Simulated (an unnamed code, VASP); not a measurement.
# Two plane-wave programs on PbF2

INCAR

```
ALGO = Normal
EDIFF = 1E-6
ENCUT = 600
GGA = PE
GGA_COMPAT = F
ISIF = 2
ISMEAR = 1
LASPH = T
LCHARG = F
LREAL = F
LWAVE = F
NBANDS = 21
NELM = 120
PREC = Accurate
SIGMA = 0.075
```

Contents of KPOINTS:

```
k-points
0
Gamma
  4 4 4
```

POSCAR

```
PbF2
1.0
    0.0000000000      2.9579484323      2.9579484323
    2.9579484323      0.0000000000      2.9579484323
    2.9579484323      2.9579484323      0.0000000000
Pb F
1 2
Direct
    0.0000000000      0.0000000000      0.0000000000
    0.7500000000      0.7500000000      0.7500000000
    0.2500000000      0.2500000000      0.2500000000
```

Input for the unnamed code:

```yaml
crystal:
  lattice:
    - [0.0, 2.9579484323, 2.9579484323]
    - [2.9579484323, 0.0, 2.9579484323]
    - [2.9579484323, 2.9579484323, 0.0]
  atoms:
    - { symbol: Pb, position: [0.0, 0.0, 0.0] }
    - { symbol: F, position: [0.75, 0.75, 0.75] }
    - { symbol: F, position: [0.25, 0.25, 0.25] }
basis:
  ecutwfc: 420
kpoints:
  mp_grid: { grid: [4, 4, 4] }
hamiltonian:
  xc: pbe
scf:
  occupations: { method: cold, width: 0.075 }
output:
  forces: true
  stress: true
  eigenvalues: true
  dos: {}
```

Alike in both runs: task single point; functional PBE; k mesh 4 × 4 × 4; no spin polarisation.

|  | VASP | unnamed code |
| --- | --- | --- |
| version | VASP 6.6.1 | unnamed code |
| potentials or method | VASP PAW PBE potentials, release 64 (Pb_d, F) | scalar-relativistic, plane waves, PAW |
| plane-wave cutoff (eV) | 600 | 420 |
| occupations | methfessel-paxton of order 1, width 0.075 eV | cold, width 0.075 eV |
| valence electrons in the cell | 28 | 28 |

VASP gave:

| Quantity | Value |
| --- | --- |
| gap on the k mesh at the Fermi level (eV) | 4.42 |
| least direct gap on the mesh (eV) | 4.56 |
| pressure (GPa) | 2.9 |

What did the unnamed code give for the same quantities?

gap on the k mesh at the Fermi level (eV): 4.42; least direct gap on the mesh (eV): 4.56; pressure (GPa): 3.2.

The k mesh is coarse, so the values compare programs but aren't converged. Spin-orbit coupling is off throughout.

Time and hardware:

- unnamed code: 3.2 s of wall time on 1 thread (processor not recorded), started by `dft run input.yaml --threads 1 --pin off --max-ram 1331MiB --backend cpu --events-out ev --progress --plain --runs-dir out`.

Each run was timed once on a host shared with other jobs, which can slow it. A run may also have computed things that aren't shown. The unnamed code was a development build.
